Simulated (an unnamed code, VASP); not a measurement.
**One calculation of Fe, two programs**

```
Fe
1.0
     0.00000    1.99999    1.96511
     1.54339    0.00000    1.96511
     1.54339    1.99999    0.00000
Fe
1
Direct
  0.00000 0.00000 0.00000
```

Change from the starting cell: equal xx and yy strain of +3 %, crystal datasets.

Alike in both runs: task electric field gradients; functional LDA; k mesh 16 × 16 × 16; occupations fermi-dirac, width 0.05 eV; collinear spin.

|  | VASP | unnamed code |
| --- | --- | --- |
| version | VASP 6.6.1 | unnamed code |
| potentials or method | VASP PAW LDA potentials, release 64 (Fe), cutoff 520 eV | all-electron PAW with datasets made for the crystal, scalar-relativistic |

VASP gave:

```
pressure (GPa)                                                : -25.8
traceless stress, the component that is largest in VASP (GPa) : -5.04
net moment per atom (μB)                                      : 2.27
size of the moment on the site where the two differ most (μB) : 2.25
size of Vzz on the site where it differs most (V/Å²)          : 6.5
```

Question: What did the unnamed code give for the same quantities?

Answer: Pressure (GPa): -25.3; traceless stress, the component that is largest in VASP (GPa): -5.04; net moment per atom (μB): 2.30; size of the moment on the site where the two differ most (μB): 2.31; size of Vzz on the site where it differs most (V/Å²): 7.6.

LDA's correlation is that of Perdew and Zunger in VASP and of Perdew and Wang (1992) in the unnamed code. Site moments also hang on the region over which each program counts them. The unnamed code ran all-electron here, and VASP with PAW potentials.

Run times:

|  | VASP | unnamed code |
| --- | --- | --- |
| wall time | not given | 76 s |
| run on | 1 core | 1 thread |
| processor | AMD EPYC 9755 | Arm Neoverse V1 |
| launch command | `mpirun -np 1 vasp_std > vasp.out` | `dft run input.yaml --threads 1 --pin off --max-ram 3072MiB --backend cpu --events-out ev --progress --plain --runs-dir out` |

Each time is that of a single run on a shared host, so it is rough. A time includes anything else that the run computed. The unnamed code was a development build. These times show the scale of the cost.
